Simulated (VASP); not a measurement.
# Al5P2 (P3) in VASP: single point with PBE

Aim: the single point of Al5P2 with PBE.

All numbers are computed with VASP 6.6.1; they aren't measurements. Logs are shortened: lines on timing, memory, paths and dates and some standing lists are left out, and cuts for length are marked.

## Step 1: The cell of the first run

The structure is trigonal, space group P3 (No. 143). The conventional cell has a = 5.286 Å, b = 5.286 Å, c = 4.851 Å, α = 90.00°, β = 90.00°, γ = 120.00°. Within 4.0 Å of Al (site symmetry 3) lie 9 Al at 2.87 to 3.05 Å and 9 P at 3.05 to 3.91 Å. Al (site symmetry 1) has 4 P at 2.60 to 2.89 Å and 10 Al at 2.63 to 3.64 Å within 3.7 Å. Al (site symmetry 3) has 5 P at 2.42 to 3.05 Å and 3 Al at 3.05 Å within 3.2 Å. Within 3.2 Å of P (site symmetry 3) lie 8 Al at 2.42 to 2.69 Å. P (site symmetry 3) has 12 Al at 2.83 to 3.05 Å within 3.7 Å.

The cell was generated, and may not be a known phase.

## Step 2: Single point, PBE

INCAR

```
PREC = Accurate ; ENCUT = 500
EDIFF = 1E-6 ; ISMEAR = 0
SIGMA = 0.2 ; LREAL = False
LASPH = True ; NELM = 120
ALGO = Normal ; ISIF = 2
LWAVE = False ; LCHARG = True
GGA = PE ; LELF = True
LVHAR = True ; NBANDS = 22
GGA_COMPAT = False
```

KPOINTS

```
Automatic mesh
0
Gamma
  3 3 4
```

POSCAR

```
Al5P2
1.0
    5.2862918095     -0.0000000026      0.0000000000
   -2.6431459025      4.5780630002      0.0000000000
    0.0000000000      0.0000000000      4.8509203045
Al P
5 2
Direct
    0.6666666667      0.3333333333      0.1572571619
    0.4902984677      0.9983829824      0.6583033406
    0.0016170176      0.4919154853      0.6583033406
    0.5080845147      0.5097015323      0.6583033406
    0.0000000000      0.0000000000      1.1522402727
    0.0000000000      0.0000000000      0.6523582860
    0.3333333333      0.6666666667      1.1508931974
```

Potentials or basis: VASP PAW PBE potentials, release 64 (Al, P).

Started as:

```console
$ cat potpaw_PBE.64/Al/POTCAR potpaw_PBE.64/P/POTCAR > POTCAR
$ mpirun -np 1 vasp_std > vasp.out
```

OUTCAR:

```text
PREC = Accurate
   ENCUT = 500
   EDIFF = 1E-6
   ISMEAR = 0
   LREAL = False
   LASPH = True
   NELM = 120
   ISIF = 2
   GGA = PE

 ion  position               nearest neighbor table
   1  0.667  0.333  0.157-   3 2.87   2 2.87   4 2.87   3 2.87   2 2.87   4 2.87   5 3.05   5 3.05
                             5 3.05   7 3.05   7 3.05   7 3.05
   2  0.490  0.998  0.658-   6 2.60   4 2.63   3 2.63   3 2.66   4 2.66   6 2.69   7 2.83   1 2.87
                             1 2.87   7 2.89
   3  0.002  0.492  0.658-   6 2.60   4 2.63   2 2.63   4 2.66   2 2.66   6 2.69   7 2.83   1 2.87
                             1 2.87   7 2.89
   4  0.508  0.510  0.658-   6 2.60   3 2.63   2 2.63   3 2.66   2 2.66   6 2.69   7 2.83   1 2.87
                             1 2.87   7 2.89
   5  0.000  0.000  0.152-   6 2.42   6 2.43   7 3.05   7 3.05   7 3.05   1 3.05   1 3.05   1 3.05

   6  0.000  0.000  0.652-   5 2.42   5 2.43   2 2.60   4 2.60   3 2.60   2 2.69   4 2.69   3 2.69

   7  0.333  0.667  0.151-   2 2.83   3 2.83   4 2.83   2 2.89   3 2.89   4 2.89   5 3.05   5 3.05
                             5 3.05   1 3.05   1 3.05   1 3.05

  LATTYP: Found a hexagonal cell.
 ALAT       =     5.2862918095
 C/A-ratio  =     0.9176414166

  Lattice vectors:

 A1 = (   5.2862918095,  -0.0000000026,   0.0000000000)
 A2 = (  -2.6431459025,   4.5780630002,   0.0000000000)
 A3 = (   0.0000000000,   0.0000000000,   4.8509203045)

Analysis of symmetry for initial positions (statically):
=====================================================================
 Subroutine PRICEL returns:
 Original cell was already a primitive cell.

 Routine SETGRP: Setting up the symmetry group for a
 hexagonal supercell.

 Subroutine GETGRP returns: Found  3 space group operations
 (whereof  3 operations were pure point group operations)
 out of a pool of 24 trial point group operations.

The static configuration has the point symmetry C_3 .

Analysis of symmetry for dynamics (positions and initial velocities):
=====================================================================
 Subroutine PRICEL returns:
 Original cell was already a primitive cell.

 Routine SETGRP: Setting up the symmetry group for a
 hexagonal supercell.

 Subroutine GETGRP returns: Found  3 space group operations
 (whereof  3 operations were pure point group operations)
 out of a pool of 24 trial point group operations.

The dynamic configuration has the point symmetry C_3 .

 Subroutine INISYM returns: Found  3 space group operations
 (whereof  3 operations are pure point group operations),
 and found     1 'primitive' translations

----------------------------------------------------------------------------------------

                                     Primitive cell

  volume of cell :     117.3970

  direct lattice vectors                    reciprocal lattice vectors
     5.286291809 -0.000000003  0.000000000     0.189168520  0.109216496  0.000000000
    -2.643145903  4.578063000  0.000000000     0.000000000  0.218432992  0.000000000
     0.000000000  0.000000000  4.850920304     0.000000000  0.000000000  0.206146450

  length of vectors
     5.286291809  5.286291810  4.850920304     0.218432992  0.218432992  0.206146450

  position of ions in fractional coordinates (direct lattice)
     0.666666667  0.333333333  0.157257162
     0.490298468  0.998382982  0.658303341
     0.001617018  0.491915485  0.658303341
     0.508084515  0.509701532  0.658303341
     0.000000000  0.000000000  0.152240273
     0.000000000  0.000000000  0.652358286
     0.333333333  0.666666667  0.150893197

  ion indices of the primitive-cell ions
   primitive index   ion index
                 1           1
                 2           2
                 3           3
                 4           4
                 5           5
                 6           6
                 7           7

----------------------------------------------------------------------------------------

 KPOINTS: Automatic mesh

Automatic generation of k-mesh.
 Grid dimensions read from file:
 generate k-points for:    3    3    4

 Generating k-lattice:

  Cartesian coordinates                     Fractional coordinates (reciprocal lattice)
     0.063056173  0.036405499  0.000000000     0.333333333  0.000000000  0.000000000
     0.000000000  0.072810997  0.000000000    -0.000000000  0.333333333  0.000000000
     0.000000000  0.000000000  0.051536612     0.000000000  0.000000000  0.250000000

  Length of vectors
     0.072810997  0.072810997  0.051536612

  Shift w.r.t. Gamma in fractional coordinates (k-lattice)
     0.000000000  0.000000000  0.000000000

 Subroutine IBZKPT returns following result:
 ===========================================

 Found     11 irreducible k-points:

 Following reciprocal coordinates:
            Coordinates               Weight
  0.000000  0.000000  0.000000      1.000000
  0.333333 -0.000000  0.000000      6.000000
  0.333333  0.333333  0.000000      2.000000
  0.000000  0.000000  0.250000      2.000000
  0.333333 -0.000000  0.250000      6.000000
  0.000000  0.333333  0.250000      6.000000
  0.333333  0.333333  0.250000      2.000000
 -0.333333 -0.333333  0.250000      2.000000
  0.000000  0.000000  0.500000      1.000000
  0.333333 -0.000000  0.500000      6.000000
  0.333333  0.333333  0.500000      2.000000
   k-points           NKPTS =     11   k-points in BZ     NKDIM =     11   number of bands    NBANDS=     22
   number of dos      NEDOS =    301   number of ions     NIONS =      7
   total plane-waves  NPLWV =  57600
   dimension x,y,z NGX =    40 NGY =   40 NGZ =   36
   dimension x,y,z NGXF=    80 NGYF=   80 NGZF=   72
   ions per type =               5   2
   NGX,Y,Z   is equivalent  to a cutoff of  12.58, 12.58, 12.34 a.u.
   NGXF,Y,Z  is equivalent  to a cutoff of  25.16, 25.16, 24.68 a.u.
 SYSTEM =  unknown system
   PREC   = accura    normal or accurate (medium, high low for compatibility)
   ISTART =      0    job   : 0-new  1-cont  2-samecut
   ICHARG =      2    charge: 1-file 2-atom 10-const
   ISPIN  =      1    spin polarized calculation?
   LNONCOLLINEAR =      F non collinear calculations
   LSORBIT =      F    spin-orbit coupling
   LASPH  =      T    aspherical Exc in radial PAW
   ENCUT  =  500.0 eV  36.75 Ry    6.06 a.u.   9.64  9.64  8.84*2*pi/ulx,y,z
   NELM   =    120;   NELMIN=  2; NELMDL= -5     # of ELM steps
   EDIFF  = 0.1E-05   stopping-criterion for ELM
   LREAL  =      F    real-space projection
   EDIFFG = 0.1E-04   stopping-criterion for IOM
   NSW    =      0    number of steps for IOM
   IBRION =     -1    ionic relax: 0-MD 1-quasi-New 2-CG
   NFREE  =      0    steps in history (QN), initial steepest desc. (CG)
   ISIF   =      2    stress and relaxation
   ISYM   =      2    0-nonsym 1-usesym 2-fastsym
   POTIM  = 0.5000    time-step for ionic-motion
   TEBEG  =    0.0;   TEEND  =   0.0 temperature during run
   PSTRESS=    0.0 pullay stress
   NELECT =      25.0000    total number of electrons
   NUPDOWN=      -1.0000    fix difference up-down
   EMIN   =  10.00;   EMAX   =-10.00  energy-range for DOS
   EFERMI =   0.00;   METHOD = LEGACY
   ISMEAR =     0;   SIGMA  =   0.20  broadening in eV -4-tet -1-fermi 0-gaus
   EFERMI_NEDOS =   21; number of points for ismear=-14 and -15
   IALGO  =     38    algorithm
   IMIX   =      4    mixing-type and parameters
     AMIX     =   0.40;   BMIX     =  1.00
     AMIX_MAG =   1.60;   BMIX_MAG =  1.00
  volume/ion in A,a.u.               =      16.77       113.18
  Fermi-wavevector in a.u.,A,eV,Ry     =   0.977618  1.847430 13.003589  0.955737
  Thomas-Fermi vector in A             =   2.108329
   LORBIT       =      0    0 simple, 1 ext, 2 COOP (PROOUT), +10 PAW based schemes
   GGA     = PE    functional components
   LHFCALC =     F    Hartree Fock is set to
   AEXX    =    0.0000 exact exchange contribution
   IVDW    =     0    specifies the selected vdW correction
   LEPSILON=     F    determine dielectric tensor
   LRPA    =     F    only Hartree local field effects (RPA)
 non-spin polarized calculation
 Gauss-broadening in eV      SIGMA  =   0.20
  energy-cutoff  :      500.00
  volume of cell :      117.40
 maximum number of plane-waves:      3018
 NGX is ok and might be reduce to    40

 number of electron      24.9999999 magnetization

 Free energy of the ion-electron system (eV)
  ---------------------------------------------------
  ext. energy  EPLUGINS =         0.00000000
  ---------------------------------------------------
  free energy    TOTEN  =       -28.92957099 eV

  energy without entropy =      -28.85675587  energy(sigma->0) =      -28.89316343

 E-fermi :   7.7949     XC(G=0): -10.2713

 val. band max:        7.7690873895   @ k =   0.3333  -0.0000   0.0000
 cond. band min:       7.8014140515   @ k =   0.3333   0.3333   0.2500
 fundamental gap:      0.0323266620
 Fermi energy:         7.7948637130

 k-point     1 :       0.0000    0.0000    0.0000
  band No.  band energies     occupation
      1      -5.2514      2.00000
      2      -2.3363      2.00000
      3       1.6229      2.00000
      4       1.9423      2.00000
      5       2.3099      2.00000
      6       2.3099      2.00000
[... 14 lines left out ...]
     21      10.6915      0.00000
     22      13.9269      0.00000

 k-point     2 :       0.3333   -0.0000    0.0000
  band No.  band energies     occupation
      1      -4.7030      2.00000
      2      -2.9623      2.00000
      3      -0.1803      2.00000
      4       1.4332      2.00000
      5       2.2545      2.00000
      6       2.5361      2.00000
[... 14 lines left out ...]
     21      12.7853      0.00000
     22      13.3054      0.00000

 k-point     3 :       0.3333    0.3333    0.0000
  band No.  band energies     occupation
      1      -4.1719      2.00000
      2      -3.4150      2.00000
      3      -1.1816      2.00000
      4       1.7651      2.00000
      5       2.9895      2.00000
      6       3.2245      2.00000
[... 14 lines left out ...]
     21      12.2534      0.00000
     22      12.4602      0.00000

 k-point     4 :       0.0000    0.0000    0.2500
  band No.  band energies     occupation
      1      -4.9680      2.00000
      2      -2.7201      2.00000
      3       0.9173      2.00000
      4       1.8179      2.00000
      5       2.5171      2.00000
      6       2.5172      2.00000
[... 14 lines left out ...]
     21      12.9465      0.00000
     22      13.5595      0.00000

 k-point     5 :       0.3333   -0.0000    0.2500
  band No.  band energies     occupation
      1      -4.4617      2.00000
      2      -2.9210      2.00000
      3      -0.2879      2.00000
      4       0.9087      2.00000
      5       1.7219      2.00000
      6       2.0817      2.00000
[... 14 lines left out ...]
     21      12.2863      0.00000
     22      13.6719      0.00000

 k-point     6 :       0.0000    0.3333    0.2500
  band No.  band energies     occupation
      1      -4.4618      2.00000
      2      -2.9205      2.00000
      3      -0.2919      2.00000
      4       0.9121      2.00000
      5       1.7226      2.00000
      6       2.0899      2.00000
[... 14 lines left out ...]
     21      12.2701      0.00000
     22      13.6950      0.00000

 k-point     7 :       0.3333    0.3333    0.2500
  band No.  band energies     occupation
      1      -4.0275      2.00000
      2      -3.1621      2.00000
      3      -0.8433      2.00000
      4       0.4677      2.00000
      5       1.2772      2.00000
      6       2.3969      2.00000
[... 14 lines left out ...]
     21      12.2805      0.00000
     22      13.4619      0.00000

 k-point     8 :      -0.3333   -0.3333    0.2500
  band No.  band energies     occupation
      1      -4.0275      2.00000
      2      -3.1621      2.00000
      3      -0.8433      2.00000
      4       0.4677      2.00000
      5       1.2772      2.00000
      6       2.3970      2.00000
[... 14 lines left out ...]
     21      12.2754      0.00000
     22      13.4749      0.00000

 k-point     9 :       0.0000    0.0000    0.5000
  band No.  band energies     occupation
      1      -4.4885      2.00000
      2      -3.3678      2.00000
      3       0.9306      2.00000
      4       1.5831      2.00000
      5       2.7891      2.00000
      6       2.7891      2.00000
[... 14 lines left out ...]
     21      14.0889      0.00000
     22      14.0889      0.00000

 k-point    10 :       0.3333   -0.0000    0.5000
  band No.  band energies     occupation
      1      -4.1076      2.00000
      2      -3.0187      2.00000
      3      -0.5226      2.00000
      4       0.5114      2.00000
      5       1.7472      2.00000
      6       2.2082      2.00000
[... 14 lines left out ...]
     21      12.2523      0.00000
     22      12.7710      0.00000

 k-point    11 :       0.3333    0.3333    0.5000
  band No.  band energies     occupation
      1      -3.8602      2.00000
      2      -2.7987      2.00000
      3      -0.4967      2.00000
      4      -0.2146      2.00000
      5       0.4805      2.00000
      6       1.0693      2.00000
[... 14 lines left out ...]
     21      12.6985      0.00000
     22      12.7469      0.00000

------------------------ aborting loop because EDIFF is reached ----------------------------------------

  FORCE on cell =-STRESS in cart. coord.  units (eV):
  Direction    XX          YY          ZZ          XY          YZ          ZX
  --------------------------------------------------------------------------------------
  -------------------------------------------------------------------------------------
  Total       -0.0709098     -0.0709098     -0.0323421     -0.0000000      0.0000000     -0.0000000
  in kB       -0.9677425     -0.9677425     -0.4413894     -0.0000000      0.0000000     -0.0000000
  external PRESSURE =      -0.7922914 kB  Pullay stress =       0.0000000 kB

 VOLUME and BASIS-vectors are now :
 -----------------------------------------------------------------------------
  energy-cutoff  :      500.00
  volume of cell :      117.40
      direct lattice vectors                 reciprocal lattice vectors
     5.286291809 -0.000000003  0.000000000     0.189168520  0.109216496  0.000000000
    -2.643145903  4.578063000  0.000000000     0.000000000  0.218432992  0.000000000
     0.000000000  0.000000000  4.850920304     0.000000000  0.000000000  0.206146450

 POSITION                                       TOTAL-FORCE (eV/Angst)
 -----------------------------------------------------------------------------------
      2.64315      1.52602      0.76284         0.000000      0.000000     -0.004414
     -0.04701      4.57066      3.19338         0.008125      0.000264     -0.006147
     -1.29166      2.25202      3.19338        -0.004291      0.006905     -0.006147
      1.33867      2.33345      3.19338        -0.003834     -0.007169     -0.006147
      0.00000      0.00000      0.73851        -0.000000      0.000000      0.005327
      0.00000      0.00000      3.16454         0.000000      0.000000      0.005437
      0.00000      3.05204      0.73197         0.000000      0.000000      0.012090
 -----------------------------------------------------------------------------------
    total drift:                               -0.000001     -0.000002     -0.000126

  FREE ENERGIE OF THE ION-ELECTRON SYSTEM (eV)
  ---------------------------------------------------
  free  energy   TOTEN  =       -28.9295709927 eV

  energy  without entropy=      -28.8567558701  energy(sigma->0) =      -28.89316343
```

Wall time 36 s (1 thread of Intel Xeon 8481C, shared host); peak memory 0.23 GiB.

What came out:

| Quantity | Value |
| --- | --- |
| Free energy | -28.9296 eV |
| Pressure | -0.1 GPa |
| Largest force | 0.012 eV/Å |
| Band gap on the k mesh | zero (an odd number of electrons rules out a gap without spin polarisation) |

Forces on the atoms (eV/Å):
```
Al   0.000  0.000 -0.004
Al   0.008  0.000 -0.006
Al  -0.004  0.007 -0.006
Al  -0.004 -0.007 -0.006
Al   0.000  0.000  0.005
P    0.000  0.000  0.005
P    0.000  0.000  0.012
```

Caveat: the k points lie up to 0.46 Å⁻¹ apart, too coarse for converged energies and pressures of a metal.

The gap in the log of VASP goes by the Fermi energy; the results here count the filled bands.